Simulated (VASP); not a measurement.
Runs of VASP 6.6.1 on YSe. The structure is that of space group I4/mmm (No. 139), or close to it. The cells are those of the table. 

```csv
cell,gap on the mesh (eV),pressure (GPa)
"a = 3.961, b = 3.961, c = 4.417 Å, angles 56.1, 56.1, 67.8°, 2 atoms",none,14.6
"a = 4.040, b = 4.040, c = 4.122 Å, angles 59.3, 59.3, 61.3°, 2 atoms",none,-2.1
"a = 4.528, b = 4.528, c = 3.552 Å, angles 66.9, 66.9, 46.2°, 2 atoms",none,26.2
"a = 4.140, b = 4.140, c = 3.939 Å, angles 61.6, 61.6, 56.8°, 2 atoms",none,(b)
"a = 4.320, b = 4.320, c = 3.725 Å, angles 64.5, 64.5, 51.1°, 2 atoms",none,10.6
"a = 3.958, b = 3.958, c = 4.694 Å, angles 53.6, 53.6, 72.7°, 2 atoms",none,51.0
"a = 4.017, b = 4.017, c = 4.180 Å, angles 58.6, 58.6, 62.7°, 2 atoms",none,(a)
```

Alike in all rows: task single point; level PBEsol; potentials or basis VASP PAW PBE potentials, release 64 (Y_sv, Se); no spin polarisation; k mesh 16 × 16 × 16; cutoff (eV) 520; smearing gaussian 0.15 eV.

Question: Estimate the missing entries.

Answer: (a) -0.8; (b) -0.5.

Caveats: the PAW data sets were made with another functional, which shifts forces and pressure a little; an odd number of electrons without spin polarisation forces a metal; a magnetic or distorted state may lie lower; the stress differs along the axes, from -10 to 63 GPa (at least some runs); the stress differs along the axes, from -5 to 3 GPa (at least some runs); the stress differs along the axes, from -8 to 43 GPa (at least some runs); the stress differs along the axes, from -9 to 4 GPa (at least some runs).

A k mesh can miss the band edges, and the runs leave out spin-orbit coupling on Se, Y.

A gap of «none» marks levels without a gap at the run's occupations.

Time and hardware: 7 timed runs behind this (PBEsol single point; inputs of 2 atoms) took 1.7 to 2.5 min of wall time each (median 2 min), on one MPI rank of Intel Xeon 6975P-C (Granite Rapids). Launch command: `mpirun -np 1 vasp_std > vasp.out`. The hosts were shared with other jobs.
